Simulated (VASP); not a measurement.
Write the native input for VASP 6.6.1 that does the following.

```yaml
Task: single point
Functional: PBE
Dispersion: D3(BJ)
Potentials_or_basis: VASP PAW PBE potentials, release 64 (Si, Ge_d)
Cutoff: 410 eV
k_mesh: 12 × 12 × 1
Occupations: gaussian, width 0.1 eV
Spin: no spin polarisation
Dipole_correction: yes
Further_INCAR_settings: ALGO = Normal; EDIFF = 1e-06; NBANDS = 16; NELMDL = -8
```

The structure of SiGe lies in POSCAR:

```
SiGe
1.0
    3.8250000000      0.0000000000      0.0000000000
   -1.9125000000      3.3125471695      0.0000000000
    0.0000000000      0.0000000000     28.0000000000
Si Ge
1 1
Direct
    0.3333333333      0.6666666667      0.5076607143
    0.6666666667      0.3333333333      0.4923392857
```

One way to write it, as run:

INCAR

```
PREC     = Accurate       # precision mode
ENCUT    = 410            # plane-wave cutoff, eV
EDIFF    = 1E-6           # SCF threshold, eV
ISMEAR   = 0              # smearing method
SIGMA    = 0.1            # smearing width, eV
LREAL    = F              # projectors in reciprocal space
LASPH    = T              # aspherical terms in the spheres
NELM     = 120            # most SCF steps
ALGO     = Normal         # electronic algorithm
ISIF     = 2              # what is computed and relaxed
LWAVE    = F              # write WAVECAR
LCHARG   = F              # write CHGCAR
LDIPOL   = T            
IDIPOL   = 3            
DIPOL    = 0.5 0.5 0.500
GGA      = PE             # functional
IVDW     = 12             # dispersion correction
NBANDS   = 16             # bands
GGA_COMPAT= F            
NELMDL   = -8
```

KPOINTS

```
regular mesh
0
Gamma
  12 12 1
```

Potentials or basis: VASP PAW PBE potentials, release 64 (Si, Ge_d).

Command:

```sh
$ cat potpaw_PBE.64/Si/POTCAR potpaw_PBE.64/Ge_d/POTCAR > POTCAR
$ mpirun -np 1 vasp_std > vasp.out
```

Results of the run:

```json
{"Largest force": "0.468 eV/Å", "Band gap on the k mesh": "0.02 eV", "Dispersion energy per atom": "-0.181 eV"}
```

Caveat: semilocal functionals underestimate gaps, and a narrow one can read as zero.

Run time: 3.4 min on 1 thread of Intel(R) Xeon(R) Processor (Emerald Rapids), with other jobs on the host, peak memory 0.42 GiB.
